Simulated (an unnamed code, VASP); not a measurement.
**Mn2CoO3 in VASP and in the unnamed code**

```
CELL_PARAMETERS angstrom
0.00000 0.00000 3.17485
0.00000 -3.91940 0.00000
4.90127 1.95970 -1.58743
ATOMIC_POSITIONS crystal
Co 0.50000 0.00000 0.00000
Mn 0.18830 0.68830 0.37660
Mn 0.81170 0.31170 0.62340
O 0.20300 0.20300 0.40600
O 0.79700 0.79700 0.59400
O 0.00000 0.50000 0.00000
```

Alike in both runs: task single point; functional r2SCAN; k mesh 8 × 8 × 8; no spin polarisation.

|  | VASP | unnamed code |
| --- | --- | --- |
| version | VASP 6.6.1 | unnamed code |
| potentials or method | VASP PAW PBE potentials, release 64 (Co, Mn_pv, O) | PAW plane waves |
| plane-wave cutoff (eV) | 660 | 500 |
| occupations | fermi-dirac, width 0.1 eV | fermi-dirac |
| valence electrons in the cell | 53 | 65 |

The unnamed code gave:

```
pressure (GPa)                                                : -7.2
traceless stress, the component that is largest in VASP (GPa) : 0.23
rms of the force components (eV/Å)                            : 0.425
```

Q: Which values does VASP return?

A: Pressure (GPa): -6.6; traceless stress, the component that is largest in VASP (GPa): 0.42; rms of the force components (eV/Å): 0.435.

VASP's potentials were made for PBE, not for r2SCAN. Atom by atom the forces differ by 0.029 eV/Å (rms over components). VASP's potentials hold 53 valence electrons a cell and the unnamed code's 65, so a difference there can come from the potentials and not from the codes.
